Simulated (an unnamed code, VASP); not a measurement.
AlGa3N4: VASP beside the unnamed code

```
Al Ga N
1.0
     4.36697    0.00000    0.00000
     0.00000    4.36697    0.00000
     0.00000    0.00000    4.36697
Al Ga N
1 3 4
Direct
  0.00000 0.00000 0.00000
  0.50000 0.50000 0.00000
  0.50000 0.00000 0.50000
  0.00000 0.50000 0.50000
  0.75481 0.75481 0.24519
  0.75481 0.24519 0.75481
  0.24519 0.75481 0.75481
  0.24519 0.24519 0.24519
```

Alike in both runs: task single point; functional LDA; k mesh 6 × 6 × 6; occupations gaussian, width 0.05 eV; no spin polarisation.

```csv
,VASP,unnamed code
version,VASP 6.6.1,unnamed code
potentials or method,"VASP PAW LDA potentials, release 64 (Al, Ga_d, N_h)","scalar-relativistic, plane waves, PAW"
plane-wave cutoff (eV),1330,520
valence electrons in the cell,62,62
```

|  | VASP | unnamed code | unnamed code less VASP |
| --- | --- | --- | --- |
| gap on the k mesh at the Fermi level (eV) | 2.86 | 2.85 | -0.011 |
| least direct gap on the mesh (eV) | 2.86 | 2.85 | -0.011 |
| pressure (GPa) | 10.2 | 9.1 | -1.14 |
| rms of the force components (eV/Å) | 0.019 | 0.007 | -0.0123 |

The unnamed code warns that its potentials were made for another functional, while VASP's fit it. LDA's correlation is that of Perdew and Zunger in VASP and of Perdew and Wang (1992) in the unnamed code. Atom by atom the forces differ by 0.012 eV/Å (rms over components).

Time and hardware:

- unnamed code: 4.2 s of wall time on 2 threads of an Arm Neoverse V2, started by `dft run input.yaml --threads 2 --pin off --max-ram 4096MiB --backend cpu --events-out ev --progress --plain --runs-dir out`.

Each run was timed once on a host shared with other jobs, which can slow it. A time includes anything else that the run computed. The unnamed code was a development build.
